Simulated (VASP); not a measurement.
Write the native input for VASP 6.6.1 that does the following.

| Quantity | Value |
| --- | --- |
| Task | relaxation of cell and atoms |
| Functional | PBE |
| Potentials or basis | VASP PAW PBE potentials, release 64 (Ho_3, Au, Cl), 4f in core |
| Cutoff | 500 eV |
| k mesh | 12 × 12 × 6 |
| Occupations | gaussian, width 0.1 eV |
| Spin | no spin polarisation |
| Dipole correction | no |
| Mended | yes |
| Further INCAR settings | ALGO = Normal; EDIFF = 1e-07; IBRION = 2; EDIFFG = -0.01; NSW = 100; ISIF = 3 |

The structure of HoAuCl4 lies in POSCAR:

```
HoAuCl4
1.0
    4.8461638107      0.0000000000      0.0000000000
   -2.4230819054      4.1969009710      0.0000000000
    0.0000000000      0.0000000000      6.4844853569
Ho Au Cl
1 1 4
Direct
    0.0000000000      0.0000000000      0.5000000000
    0.0000000000      0.0000000000      0.0000000000
    0.3333333333      0.6666666667      0.7330218201
    0.3333333333      0.6666666667      0.2669781799
    0.6666666667      0.3333333333      0.2669781799
    0.6666666667      0.3333333333      0.7330218201
```

The cell was built from a structure type or drawn by symmetry, and may not be a known phase.

These files were run (other wordings do the same):

INCAR

```
SYSTEM = HoAuCl4
PREC = Accurate
ENCUT = 500
EDIFF = 1E-7
ISMEAR = 0
SIGMA = 0.1
LREAL = .FALSE.
LASPH = .TRUE.
NELM = 200
ALGO = Normal
ISIF = 3
LWAVE = .FALSE.
LCHARG = .FALSE.
GGA = PE
IBRION = 2
NSW = 100
EDIFFG = -0.01
GGA_COMPAT = .FALSE.
NELMIN = 4
LMAXMIX = 6
```

KPOINTS

```
regular mesh
0
G
  12 12 6
  0 0 0
```

Potentials or basis: VASP PAW PBE potentials, release 64 (Ho_3, Au, Cl), 4f in core.

Run with:

```console
$ cat potpaw_PBE.64/Ho_3/POTCAR potpaw_PBE.64/Au/POTCAR potpaw_PBE.64/Cl/POTCAR > POTCAR
$ mpirun -np 1 vasp_std > vasp.out
```

It gave:

| Property | Result |
| --- | --- |
| Relaxed volume | 21.89 Å³/atom |
| Relaxed cell | a = 4.834 Å, b = 4.834 Å, c = 6.490 Å, α = 90.00°, β = 90.00°, γ = 120.00° |
| Space group after relaxing (to 0.1 Å) | P6/mmm (No. 191) |
| Energy gained by relaxing | 0.1 meV/atom |
| Ionic steps | 6 |
| Pressure after relaxing | 0.0 GPa |
| Band gap on the k mesh | zero (bands 24 and 25 overlap by 0.36 eV) |

Caveat: spin-orbit coupling is left out, which moves the levels of the heavy elements; the 4f electrons are frozen in the core, so they carry no moment and show no levels; the run has no spin polarisation.

Run time: 5.5 min on 1 thread of Intel(R) Xeon(R) 6975P-C (Granite Rapids) (shared host), peak memory 0.42 GiB.
